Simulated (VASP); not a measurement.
# WS2 (R3m) in VASP: notebook, part 2 of 2

VASP 6.6.1. The steps go on from the part before.

**4. Single point, r2SCAN (strain -0.080 along x and y, +0.000 along z)**

POSCAR reads:

```
WS2
1.0
    1.4638412164      0.8451491203      6.5478538018
   -1.4638412164      0.8451491203      6.5478538018
    0.0000000000     -1.6902982406      6.5478538018
W S
1 2
Direct
    0.9993259061      0.9993259061      0.9993259061
    0.7453559600      0.7453559600      0.7453559600
    0.5866181338      0.5866181338      0.5866181338
```

INCAR.step1 reads:

```
SYSTEM = WS2
ALGO = Normal
EDIFF = 1E-4
ENCUT = 520
GGA = PE
ISMEAR = 0
LASPH = .TRUE.
LCHARG = .FALSE.
LREAL = .FALSE.
LWAVE = .TRUE.
NBANDS = 20
NELM = 100
PREC = Accurate
SIGMA = 0.05
```

INCAR.step2 reads:

```
SYSTEM = WS2
ALGO = Normal
EDIFF = 1E-6
ENCUT = 520
ISIF = 2
ISMEAR = 0
ISTART = 1
LASPH = .TRUE.
LCHARG = .FALSE.
LMIXTAU = .TRUE.
LREAL = .FALSE.
LWAVE = .FALSE.
METAGGA = R2SCAN
NBANDS = 20
NELM = 100
PREC = Accurate
SIGMA = 0.05
```

KPOINTS reads:

```
k-points
0
G
  12 12 12
  0 0 0
```

Potentials or basis: VASP PAW PBE potentials, release 64 (W_sv, S).

The run is started by

```
$ cat potpaw_PBE.64/W_sv/POTCAR potpaw_PBE.64/S/POTCAR > POTCAR
$ cp INCAR.step1 INCAR
$ mpirun -np 1 vasp_std > vasp.out
$ cp INCAR.step2 INCAR
$ mpirun -np 1 vasp_std > vasp.out
```

OUTCAR:

```text
SYSTEM = WS2
   EDIFF = 1E-6
   ENCUT = 520
   ISIF = 2
   ISMEAR = 0
   ISTART = 1
   LASPH = .TRUE.
   LREAL = .FALSE.
   METAGGA = R2SCAN
   NELM = 100
   PREC = Accurate

 ion  position               nearest neighbor table
   1  0.999  0.999  0.999-   2 2.30   2 2.30   2 2.30   3 2.30   3 2.30   3 2.30
   2  0.745  0.745  0.745-   1 2.30   1 2.30   1 2.30
   3  0.587  0.587  0.587-   1 2.30   1 2.30   1 2.30

  LATTYP: Found a trigonal (rhomboedric) cell.
 ALAT       =     6.7625067506
 COS(alpha) =     0.9062864231

  Lattice vectors:

 A1 = (   1.4638412164,   0.8451491203,   6.5478538018)
 A2 = (  -1.4638412164,   0.8451491203,   6.5478538018)
 A3 = (   0.0000000000,  -1.6902982406,   6.5478538018)

Analysis of symmetry for initial positions (statically):
=====================================================================
 Subroutine PRICEL returns:
 Original cell was already a primitive cell.

 Routine SETGRP: Setting up the symmetry group for a
 trigonal (rhombohedral) supercell.

 Subroutine GETGRP returns: Found  6 space group operations
 (whereof  6 operations were pure point group operations)
 out of a pool of 12 trial point group operations.

The static configuration has the point symmetry C_3v.

Analysis of symmetry for dynamics (positions and initial velocities):
=====================================================================
 Subroutine PRICEL returns:
 Original cell was already a primitive cell.

 Routine SETGRP: Setting up the symmetry group for a
 trigonal (rhombohedral) supercell.

 Subroutine GETGRP returns: Found  6 space group operations
 (whereof  6 operations were pure point group operations)
 out of a pool of 12 trial point group operations.

The dynamic configuration has the point symmetry C_3v.

 Subroutine INISYM returns: Found  6 space group operations
 (whereof  6 operations are pure point group operations),
 and found     1 'primitive' translations

----------------------------------------------------------------------------------------

                                     Primitive cell

  volume of cell :      48.6046

  direct lattice vectors                    reciprocal lattice vectors
     1.463841216  0.845149120  6.547853802     0.341567101  0.197203857  0.050907266
    -1.463841216  0.845149120  6.547853802    -0.341567101  0.197203857  0.050907266
     0.000000000 -1.690298241  6.547853802     0.000000000 -0.394407715  0.050907266

  length of vectors
     6.762506751  6.762506751  6.762506751     0.397679513  0.397679513  0.397679513

  position of ions in fractional coordinates (direct lattice)
     0.999325906  0.999325906  0.999325906
     0.745355960  0.745355960  0.745355960
     0.586618134  0.586618134  0.586618134

  ion indices of the primitive-cell ions
   primitive index   ion index
                 1           1
                 2           2
                 3           3

----------------------------------------------------------------------------------------

 KPOINTS: k-points

Automatic generation of k-mesh.
 Grid dimensions read from file:
 generate k-points for:   12   12   12

 Generating k-lattice:

  Cartesian coordinates                     Fractional coordinates (reciprocal lattice)
     0.028463925  0.016433655  0.004242272     0.083333333 -0.000000000 -0.000000000
    -0.028463925  0.016433655  0.004242272    -0.000000000  0.083333333 -0.000000000
     0.000000000 -0.032867310  0.004242272    -0.000000000 -0.000000000  0.083333333

  Length of vectors
     0.033139959  0.033139959  0.033139959

  Shift w.r.t. Gamma in fractional coordinates (k-lattice)
     0.000000000  0.000000000  0.000000000

 Subroutine IBZKPT returns following result:
 ===========================================

 Found    189 irreducible k-points:

 Following reciprocal coordinates:
            Coordinates               Weight
  0.000000  0.000000  0.000000      1.000000
  0.083333 -0.000000 -0.000000      6.000000
  0.166667 -0.000000 -0.000000      6.000000
  0.250000 -0.000000  0.000000      6.000000
  0.333333 -0.000000 -0.000000      6.000000
  0.416667 -0.000000 -0.000000      6.000000
[... 16 lines left out ...]
  0.500000  0.166667 -0.000000     12.000000
 -0.416667  0.166667  0.000000     12.000000
 [... further k-points ...]
   k-points           NKPTS =    189   k-points in BZ     NKDIM =    189   number of bands    NBANDS=     20
   number of dos      NEDOS =    301   number of ions     NIONS =      3
   total plane-waves  NPLWV = 125000
   dimension x,y,z NGX =    50 NGY =   50 NGZ =   50
   dimension x,y,z NGXF=   100 NGYF=  100 NGZF=  100
   ions per type =               1   2
   NGX,Y,Z   is equivalent  to a cutoff of  12.29, 12.29, 12.29 a.u.
   NGXF,Y,Z  is equivalent  to a cutoff of  24.58, 24.58, 24.58 a.u.
 SYSTEM =  WS2
   PREC   = accura    normal or accurate (medium, high low for compatibility)
   ISTART =      1    job   : 0-new  1-cont  2-samecut
   ICHARG =      0    charge: 1-file 2-atom 10-const
   ISPIN  =      1    spin polarized calculation?
   LNONCOLLINEAR =      F non collinear calculations
   LSORBIT =      F    spin-orbit coupling
   LASPH  =      T    aspherical Exc in radial PAW
   ENCUT  =  520.0 eV  38.22 Ry    6.18 a.u.  12.57 12.57 12.57*2*pi/ulx,y,z
   NELM   =    100;   NELMIN=  2; NELMDL=  0     # of ELM steps
   EDIFF  = 0.1E-05   stopping-criterion for ELM
   LREAL  =      F    real-space projection
   EDIFFG = 0.1E-04   stopping-criterion for IOM
   NSW    =      0    number of steps for IOM
   IBRION =     -1    ionic relax: 0-MD 1-quasi-New 2-CG
   NFREE  =      0    steps in history (QN), initial steepest desc. (CG)
   ISIF   =      2    stress and relaxation
   ISYM   =      2    0-nonsym 1-usesym 2-fastsym
   POTIM  = 0.5000    time-step for ionic-motion
   TEBEG  =    0.0;   TEEND  =   0.0 temperature during run
   PSTRESS=    0.0 pullay stress
   NELECT =      26.0000    total number of electrons
   NUPDOWN=      -1.0000    fix difference up-down
   EMIN   =  10.00;   EMAX   =-10.00  energy-range for DOS
   EFERMI =   0.00;   METHOD = LEGACY
   ISMEAR =     0;   SIGMA  =   0.05  broadening in eV -4-tet -1-fermi 0-gaus
   EFERMI_NEDOS =   21; number of points for ismear=-14 and -15
   IALGO  =     38    algorithm
   IMIX   =      4    mixing-type and parameters
     AMIX     =   0.40;   BMIX     =  1.00
     AMIX_MAG =   1.60;   BMIX_MAG =  1.00
  volume/ion in A,a.u.               =      16.20       109.33
  Fermi-wavevector in a.u.,A,eV,Ry     =   1.328944  2.511341 24.029152  1.766093
  Thomas-Fermi vector in A             =   2.458144
   LORBIT       =      0    0 simple, 1 ext, 2 COOP (PROOUT), +10 PAW based schemes
   METAGGA = R2SCAN    functional components
   LHFCALC =     F    Hartree Fock is set to
   AEXX    =    0.0000 exact exchange contribution
   IVDW    =     0    specifies the selected vdW correction
   LEPSILON=     F    determine dielectric tensor
   LRPA    =     F    only Hartree local field effects (RPA)
 non-spin polarized calculation
 Gauss-broadening in eV      SIGMA  =   0.05
  energy-cutoff  :      520.00
  volume of cell :       48.60
 maximum number of plane-waves:      1348
   NGX = 25   NGY = 25   NGZ = 25

 number of electron      26.0000001 magnetization

 Free energy of the ion-electron system (eV)
  ---------------------------------------------------
  ext. energy  EPLUGINS =         0.00000000
  ---------------------------------------------------
  free energy    TOTEN  =       -69.04872540 eV

  energy without entropy =      -69.04872540  energy(sigma->0) =      -69.04872540

 E-fermi :   8.1489     XC(G=0): -11.9888

 val. band max:        7.6835370773   @ k =  -0.1667   0.5000   0.1667
 cond. band min:       9.4295294095   @ k =  -0.1667   0.1667   0.0000
 fundamental gap:      1.7459923322
 Fermi energy:         8.1489004103

 k-point     1 :       0.0000    0.0000    0.0000
  band No.  band energies     occupation
      1     -67.7421      2.00000
      2     -31.6513      2.00000
      3     -31.0925      2.00000
      4     -31.0925      2.00000
      5      -9.0601      2.00000
      6      -6.8685      2.00000
[... 12 lines left out ...]
     19      16.4353      0.00000
[... 513 lines left out ...]
      4     -31.4257      2.00000
      5      -5.7187      2.00000
      6      -5.5133      2.00000
[... 12 lines left out ...]
     19      17.8454      0.00000
     20      18.1513      0.00000

 [... further k-points ...]

------------------------ aborting loop because EDIFF is reached ----------------------------------------

  FORCE on cell =-STRESS in cart. coord.  units (eV):
  Direction    XX          YY          ZZ          XY          YZ          ZX
  --------------------------------------------------------------------------------------
  -------------------------------------------------------------------------------------
  Total       12.9892336     12.9892336      7.6941205     -0.0000000      0.0000000      0.0000000
  in kB      428.1703307    428.1703307    253.6249808     -0.0000000      0.0000000      0.0000000
  external PRESSURE =     369.9885474 kB  Pullay stress =       0.0000000 kB

 VOLUME and BASIS-vectors are now :
 -----------------------------------------------------------------------------
  energy-cutoff  :      520.00
  volume of cell :       48.60
      direct lattice vectors                 reciprocal lattice vectors
     1.463841216  0.845149120  6.547853802     0.341567101  0.197203857  0.050907266
    -1.463841216  0.845149120  6.547853802    -0.341567101  0.197203857  0.050907266
     0.000000000 -1.690298241  6.547853802     0.000000000 -0.394407715  0.050907266

 POSITION                                       TOTAL-FORCE (eV/Angst)
 -----------------------------------------------------------------------------------
      0.00000      0.00000     19.63032         0.000000     -0.000000     -0.000915
      0.00000      0.00000     14.64145         0.000000      0.000000      2.420454
      0.00000      0.00000     11.52327         0.000000     -0.000000     -2.419539
 -----------------------------------------------------------------------------------
    total drift:                                0.000000      0.000000      0.000056

  FREE ENERGIE OF THE ION-ELECTRON SYSTEM (eV)
  ---------------------------------------------------
  free  energy   TOTEN  =       -69.0487254036 eV

  energy  without entropy=      -69.0487254036  energy(sigma->0) =      -69.04872540
```

Run time: 25 min. Hardware: 1 thread of AMD EPYC 9R45 (Zen 5), shared host; peak memory 0.47 GiB.

What came out:

- Free energy: -69.0487 eV
- Pressure: 37.0 GPa
- Largest force: 2.420 eV/Å
- Band gap on the k mesh: 1.75 eV (least direct gap 2.79 eV)

Forces in eV/Å, atoms in the order of the input:
```
W    0.000  0.000 -0.001
S    0.000  0.000  2.420
S    0.000  0.000 -2.420
```

Caveat: the cell differs from its parent crystal (strain -0.080 along x and y, +0.000 along z); the stress differs along the axes, from 25 to 43 GPa; the PAW data sets were made with another functional, which shifts forces and pressure a little; spin-orbit coupling is left out, which moves the levels of the heavy elements.

**5. Single point, r2SCAN (strain -0.040 along x and y, -0.080 along z)**

POSCAR reads:

```
WS2
1.0
    1.5274864866      0.8818947343      6.0240254977
   -1.5274864866      0.8818947343      6.0240254977
    0.0000000000     -1.7637894685      6.0240254977
W S
1 2
Direct
    0.9993259061      0.9993259061      0.9993259061
    0.7453559600      0.7453559600      0.7453559600
    0.5866181338      0.5866181338      0.5866181338
```

INCAR.step1 reads:

```
SYSTEM = WS2
  PREC = Accurate
  ENCUT = 520
  ISMEAR = 0
  SIGMA = 0.05
  LREAL = .FALSE.
  LASPH = .TRUE.
  NELM = 80
  NBANDS = 20
  GGA = PE
  ALGO = Normal
  EDIFF = 1E-4
  LWAVE = .TRUE.
  LCHARG = .FALSE.
```

INCAR.step2 reads:

```
SYSTEM = WS2
  PREC = Accurate
  ENCUT = 520
  EDIFF = 1E-6
  ISMEAR = 0
  SIGMA = 0.05
  LREAL = .FALSE.
  LASPH = .TRUE.
  NELM = 80
  ALGO = Normal
  ISIF = 2
  LWAVE = .FALSE.
  LCHARG = .TRUE.
  METAGGA = R2SCAN
  LMIXTAU = .TRUE.
  LELF = .TRUE.
  LVHAR = .TRUE.
  NBANDS = 20
  ISTART = 1
```

KPOINTS reads:

```
regular mesh
0
G
  12 12 12
  0 0 0
```

Potentials or basis: VASP PAW PBE potentials, release 64 (W_sv, S).

The run is started by

```
$ cat potpaw_PBE.64/W_sv/POTCAR potpaw_PBE.64/S/POTCAR > POTCAR
$ cp INCAR.step1 INCAR
$ mpirun -np 1 vasp_std > vasp.out
$ cp INCAR.step2 INCAR
$ mpirun -np 1 vasp_std > vasp.out
```

OUTCAR:

```text
SYSTEM = WS2
   PREC = Accurate
   ENCUT = 520
   EDIFF = 1E-6
   ISMEAR = 0
   LREAL = .FALSE.
   LASPH = .TRUE.
   NELM = 80
   ISIF = 2
   METAGGA = R2SCAN
   ISTART = 1

 ion  position               nearest neighbor table
   1  0.999  0.999  0.999-   2 2.27   2 2.27   2 2.27   3 2.27   3 2.27   3 2.27
   2  0.745  0.745  0.745-   1 2.27   1 2.27   1 2.27
   3  0.587  0.587  0.587-   1 2.27   1 2.27   1 2.27

  LATTYP: Found a trigonal (rhomboedric) cell.
 ALAT       =     6.2769289056
[... 746 lines left out ...]

  FORCE on cell =-STRESS in cart. coord.  units (eV):
  Direction    XX          YY          ZZ          XY          YZ          ZX
  --------------------------------------------------------------------------------------
  -------------------------------------------------------------------------------------
  Total       10.2753306     10.2753306     13.5193270      0.0000000      0.0000000      0.0000000
  in kB      338.1226054    338.1226054    444.8703664      0.0000000      0.0000000      0.0000000
  external PRESSURE =     373.7051924 kB  Pullay stress =       0.0000000 kB

 VOLUME and BASIS-vectors are now :
 -----------------------------------------------------------------------------
  energy-cutoff  :      520.00
  volume of cell :       48.69
      direct lattice vectors                 reciprocal lattice vectors
     1.527486487  0.881894734  6.024025498     0.327335138  0.188987030  0.055333984
    -1.527486487  0.881894734  6.024025498    -0.327335138  0.188987030  0.055333984
     0.000000000 -1.763789468  6.024025498     0.000000000 -0.377974060  0.055333984

 POSITION                                       TOTAL-FORCE (eV/Angst)
 -----------------------------------------------------------------------------------
      0.00000      0.00000     18.05989         0.000000     -0.000000     -0.000455
      0.00000      0.00000     13.47013         0.000000      0.000000      4.497123
      0.00000      0.00000     10.60141         0.000000     -0.000000     -4.496668
 -----------------------------------------------------------------------------------
    total drift:                                0.000000     -0.000000     -0.000213

  FREE ENERGIE OF THE ION-ELECTRON SYSTEM (eV)
  ---------------------------------------------------
  free  energy   TOTEN  =       -69.1428536572 eV

  energy  without entropy=      -69.1428536572  energy(sigma->0) =      -69.14285366
```

OSZICAR.step1:

```text
N       E                     dE             d eps       ncg     rms          rms(c)
DAV:   1     0.208505802201E+03    0.20851E+03   -0.13207E+04  7568   0.132E+03
DAV:   2    -0.131890313561E+02   -0.22169E+03   -0.21467E+03  8672   0.355E+02
DAV:   3    -0.236157958208E+02   -0.10427E+02   -0.10325E+02  9500   0.729E+01
DAV:   4    -0.237626877028E+02   -0.14689E+00   -0.14678E+00  9192   0.926E+00
DAV:   5    -0.237651959322E+02   -0.25082E-02   -0.25081E-02  9328   0.126E+00    0.375E+01
DAV:   6    -0.227537175743E+02    0.10115E+01   -0.34515E+00  8564   0.139E+01    0.165E+01
DAV:   7    -0.226372004738E+02    0.11652E+00   -0.61046E-01  8060   0.473E+00    0.570E+00
DAV:   8    -0.226269509457E+02    0.10250E-01   -0.13073E-01  8804   0.241E+00    0.163E+00
DAV:   9    -0.226244409512E+02    0.25100E-02   -0.80648E-03  9736   0.634E-01    0.764E-01
DAV:  10    -0.226241676190E+02    0.27333E-03   -0.42335E-03  8612   0.417E-01    0.126E-01
DAV:  11    -0.226241894316E+02   -0.21813E-04   -0.22293E-04  7544   0.112E-01
   1 F= -.22624189E+02 E0= -.22624189E+02  d E =-.451876E-19
```

Run time: 19 min. Hardware: 1 thread of AMD EPYC 9R45 (Zen 5), shared host; peak memory 0.43 GiB.

Results:

```
Free energy            : -69.1429 eV
Pressure               : 37.4 GPa
Largest force          : 4.497 eV/Å
Band gap on the k mesh : 0.71 eV (least direct gap 2.00 eV)
```

Forces on the atoms (eV/Å):
```
W    0.000  0.000  0.000
S    0.000  0.000  4.497
S    0.000  0.000 -4.497
```

Stress tensor (GPa, compression positive):
```
33.81  0.00  0.00
 0.00 33.81  0.00
 0.00  0.00 44.49
```

Caveat: the cell differs from its parent crystal (strain -0.040 along x and y, -0.080 along z); the stress differs along the axes, from 34 to 44 GPa; the PAW data sets were made with another functional, which shifts forces and pressure a little; spin-orbit coupling is left out, which moves the levels of the heavy elements. A k mesh can miss the band edges.

**6. Overview**

```tsv
cell	gap on the mesh (eV)	pressure (GPa)	largest force (eV/Å)
a = 6.257 Å, angles 27.1°, 3 atoms	1.29	67.1	6.44
a = 6.509 Å, angles 26.0°, 3 atoms	1.59	50.6	4.29
a = 6.763 Å, angles 25.0°, 3 atoms	1.75	37.0	2.42
a = 6.277 Å, angles 28.2°, 3 atoms	0.71	37.4	4.50
```

Alike in all rows: task single point; level r2SCAN; potentials or basis VASP PAW PBE potentials, release 64 (W_sv, S); no spin polarisation; k mesh 12 × 12 × 12; cutoff (eV) 520; smearing gaussian 0.05 eV.

Caveats: the PAW data sets were made with another functional, which shifts forces and pressure a little; spin-orbit coupling is left out, which moves the levels of the heavy elements; the cell stands under pressure (at least some runs); the stress differs along the axes, from 46 to 53 GPa (at least some runs); the stress differs along the axes, from 25 to 43 GPa (at least some runs); the stress differs along the axes, from 34 to 44 GPa (at least some runs).

Absolute energies hang on the potentials; compare differences alone.
